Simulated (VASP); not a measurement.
Wanted: the native input for a VASP 6.6.1 run.

| Quantity | Value |
| --- | --- |
| Task | single point |
| Functional | PBE |
| Dispersion | D3(BJ) |
| Potentials or basis | VASP PAW PBE potentials, release 64 (K_sv, Hg, Se, O) |
| Cutoff | 520 eV |
| k mesh | 1 × 1 × 1 |
| Occupations | fermi-dirac, width 0.05 eV |
| Spin | no spin polarisation |
| Dipole correction | no |
| Further INCAR settings | ALGO = Normal; EDIFF = 1e-06; NBANDS = 114 |

The structure of K2HgSe2O lies in POSCAR:

```
K2HgSe2O
1.0
   12.1430280000      0.0000000000      0.0000000000
    0.0000000000      7.8735560000      0.0000000000
   -0.3746530000      0.0000000000      7.5177960000
K Hg Se O
8 4 8 4
Direct
    0.9093271425      0.5040543307      0.7115516303
    0.0605691371      0.9997134713      0.7780338812
    0.0599426525      0.5221020845      0.2706112270
    0.9063036448     -0.0576867682      0.2300009205
    0.3455423922      0.8611356800      0.0315784041
    0.6301812410      0.2882814322      0.5106283810
    0.6185681168      0.2301120358      0.9904897659
    0.3412008299      0.6926857445      0.5205115967
    0.6552724688      0.8087451210      0.6290939525
    0.3459091802      0.3333563640      0.8975901980
    0.3475024843      0.1964677714      0.3740324957
    0.6612046630      0.6498207417      0.1239192976
    0.8090025161      0.0094620525      0.7477324471
    0.1733531830      0.5325801963      0.8024293290
    0.1744045573      0.9959794532      0.3117536044
    0.8134576948      0.4592334137      0.2792972834
    0.5955400345      0.9186065356      0.2916280250
    0.4427426851      0.4352163114      0.2168321673
    0.4285164465      0.0966780448      0.7056855493
    0.5688501308      0.5822654973      0.7979732358
    0.9053761991      0.7280446091      0.4620503137
    0.1286358202      0.1532344471      0.0660033872
    0.0882878011      0.2993310773      0.5407169867
    0.8821958541      0.8318604707      0.8902343187
```

These files were run (other wordings do the same):

INCAR

```
  PREC = Accurate
  ENCUT = 520
  EDIFF = 1E-6
  ISMEAR = -1
  SIGMA = 0.05
  LREAL = False
  LASPH = True
  NELM = 120
  ALGO = Normal
  ISIF = 2
  LWAVE = False
  LCHARG = False
  GGA = PE
  IVDW = 12
  NBANDS = 114
  GGA_COMPAT = False
```

KPOINTS

```
Automatic mesh
0
Gamma
  1 1 1
```

Potentials or basis: VASP PAW PBE potentials, release 64 (K_sv, Hg, Se, O).

Run with:

```bash
$ cat potpaw_PBE.64/K_sv/POTCAR potpaw_PBE.64/Hg/POTCAR potpaw_PBE.64/Se/POTCAR potpaw_PBE.64/O/POTCAR > POTCAR
$ mpirun -np 1 vasp_gam > vasp.out
```

It gave:

| Item | Value |
| --- | --- |
| Pressure | -2.2 GPa |
| Largest force | 3.026 eV/Å |
| Dispersion energy per atom | -0.224 eV |

Caveat: the k points lie up to 0.84 Å⁻¹ apart, too coarse for converged energies, forces and pressures; forces of over 1 eV/Å act on the atoms, so gaps and moduli don't describe the material at rest.

Run time: 5.6 min on 1 thread of Intel(R) Xeon(R) Processor (Emerald Rapids), on a shared host, peak memory 0.64 GiB.
